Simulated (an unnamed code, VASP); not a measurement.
# One calculation of Si, two programs

File INCAR:

```
SYSTEM = Si
PREC     = Accurate       ! precision mode
ENCUT    = 500            ! plane-wave cutoff, eV
EDIFF    = 1E-6           ! SCF threshold, eV
ISMEAR   = 0              ! smearing method
SIGMA    = 0.01           ! smearing width, eV
LREAL    = .False.        ! projectors in reciprocal space
LASPH    = .True.         ! aspherical terms in the spheres
NELM     = 120            ! most SCF steps
ALGO     = Normal         ! electronic algorithm
ISIF     = 2              ! what is computed and relaxed
LWAVE    = .False.        ! write WAVECAR
LCHARG   = .False.        ! write CHGCAR
GGA      = PE             ! functional
NBANDS   = 11             ! bands
GGA_COMPAT= .False.
```

Contents of KPOINTS:

```
regular mesh
0
Gamma
  8 8 8
  0 0 0
```

File POSCAR:

```
Si
1.0
    0.0000000000      2.7350468776      2.7350468776
    2.7350468776      0.0000000000      2.7350468776
    2.7350468776      2.7350468776      0.0000000000
Si
2
Direct
    0.7500000000      0.7500000000      0.7500000000
    0.5000000000      0.5000000000      0.5000000000
```

Input for the unnamed code:

```yaml
crystal:
  lattice:
    - [0.0, 2.7350468776, 2.7350468776]
    - [2.7350468776, 0.0, 2.7350468776]
    - [2.7350468776, 2.7350468776, 0.0]
  atoms:
    - { symbol: Si, position: [0.75, 0.75, 0.75] }
    - { symbol: Si, position: [0.5, 0.5, 0.5] }
basis:
  ecutwfc: 420
  xc_grid: 2
kpoints:
  mp_grid: { grid: [8, 8, 8] }
  band_path: { path: [VBM, CBM], npoints: 2 }
hamiltonian:
  xc: pbe
scf:
  occupations: { method: gaussian, width: 0.01 }
output:
  forces: true
  stress: true
  eigenvalues: true
```

Alike in both runs: task single point; functional PBE; k mesh 8 × 8 × 8; occupations gaussian, width 0.01 eV; no spin polarisation.

|  | VASP | unnamed code |
| --- | --- | --- |
| version | VASP 6.6.1 | unnamed code |
| potentials or method | VASP PAW PBE potentials, release 64 (Si) | scalar-relativistic, plane waves, PAW |
| plane-wave cutoff (eV) | 500 | 420 |
| valence electrons in the cell | 8 | 8 |

```csv
,VASP,unnamed code,unnamed code less VASP
gap on the k mesh at the Fermi level (eV),0.65,0.65,-0.003
least direct gap on the mesh (eV),2.56,2.55,-0.005
pressure (GPa),-0.1,0.0,+0.08
```

Run times:

- unnamed code: 7.3 s of wall time on 8 threads of an AMD EPYC (Zen 3), started by `dft run input.yaml --threads 8 --pin off --max-ram 20480MiB --backend cpu --events-out ev --progress --plain --runs-dir out`.

Each time is that of a single run on a host shared with other jobs, which can slow it. A time includes anything else that the run computed. The unnamed code was a development build. These times show the scale of the cost.
